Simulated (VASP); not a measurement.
Write the native input for VASP 6.6.1 that does the following.

| Property | Result |
| --- | --- |
| Task | single point |
| Functional | r2SCAN |
| Dispersion | D3(BJ) |
| Potentials or basis | VASP PAW PBE potentials, release 64 (Ni_sv_GW, O) |
| Cutoff | 770 eV |
| k mesh | 11 × 11 × 11 |
| Occupations | fermi-dirac, width 0.05 eV |
| Spin | collinear spin, ferromagnetic start |
| Starting moments | [1.0, 0.0] μB |
| Dipole correction | no |
| Further INCAR settings | ALGO = Normal; EDIFF = 1e-06; NBANDS = 23 |

The system is NiO.

```
Ni O
1.0
     0.00000    2.09972    2.09972
     2.09972    0.00000    2.09972
     2.09972    2.09972    0.00000
Ni O
1 1
Direct
  0.00000 0.00000 0.00000
  0.50000 0.50000 0.50000
```

These files were run (other wordings do the same):

POSCAR

```
NiO
1.0
    0.0000000000      2.0997159621      2.0997159621
    2.0997159621      0.0000000000      2.0997159621
    2.0997159621      2.0997159621      0.0000000000
Ni O
1 1
Direct
    0.0000000000      0.0000000000      0.0000000000
    0.5000000000      0.5000000000      0.5000000000
```

INCAR.step1

```
SYSTEM = NiO
ALGO = Normal ; EDIFF = 1E-5
ENCUT = 770 ; GGA = PE
GGA_COMPAT = .FALSE. ; ISMEAR = -1
ISPIN = 2 ; LASPH = .TRUE.
LCHARG = .FALSE. ; LMAXMIX = 4
LREAL = .FALSE. ; LWAVE = .TRUE.
MAGMOM = 1 0 ; NBANDS = 23
NELM = 200 ; PREC = Accurate
SIGMA = 0.05
```

INCAR.step2

```
SYSTEM = NiO
ALGO = Normal ; EDIFF = 1E-6
ENCUT = 770 ; GGA_COMPAT = .FALSE.
ISIF = 2 ; ISMEAR = -1
ISPIN = 2 ; ISTART = 1
IVDW = 12 ; LASPH = .TRUE.
LCHARG = .TRUE. ; LELF = .TRUE.
LMAXMIX = 4 ; LMIXTAU = .TRUE.
LORBIT = 11 ; LREAL = .FALSE.
LVHAR = .TRUE. ; LWAVE = .FALSE.
MAGMOM = 1 0 ; METAGGA = R2SCAN
NBANDS = 23 ; NELM = 200
PREC = Accurate ; SIGMA = 0.05
VDW_A1 = 0.49484001 ; VDW_A2 = 5.73083694
VDW_S6 = 1.0 ; VDW_S8 = 0.78981345
```

KPOINTS

```
k-points
0
G
  11 11 11
  0 0 0
```

Potentials or basis: VASP PAW PBE potentials, release 64 (Ni_sv_GW, O).

The run is started by

```bash
$ cat potpaw_PBE.64/Ni_sv_GW/POTCAR potpaw_PBE.64/O/POTCAR > POTCAR
$ cp INCAR.step1 INCAR
$ mpirun -np 1 vasp_std > vasp.out
$ cp INCAR.step2 INCAR
$ mpirun -np 1 vasp_std > vasp.out
```

It gave:

* Pressure: -3.6 GPa
* Band gap on the k mesh: 0.91 eV (least direct gap 1.83 eV)
* Net moment: 2.00 μB per cell
* Site moments: Ni +1.70; O +0.27 μB
* Valence electrons inside the program's atomic spheres: Ni 16.09; O 5.04
* Dispersion energy per atom: -0.124 eV

Caveat: the cell stands under tension; the PAW data sets were made with another functional, which shifts forces and pressure a little; an odd mesh through Γ misses points on the zone boundary, where band edges can lie; a cell with one magnetic atom can't hold antiferromagnetic order, which such compounds often take.

Run time: 14 min on 1 thread of AMD EPYC 7R43 64-Core Processor (Zen 3) (shared host), peak memory 0.23 GiB.
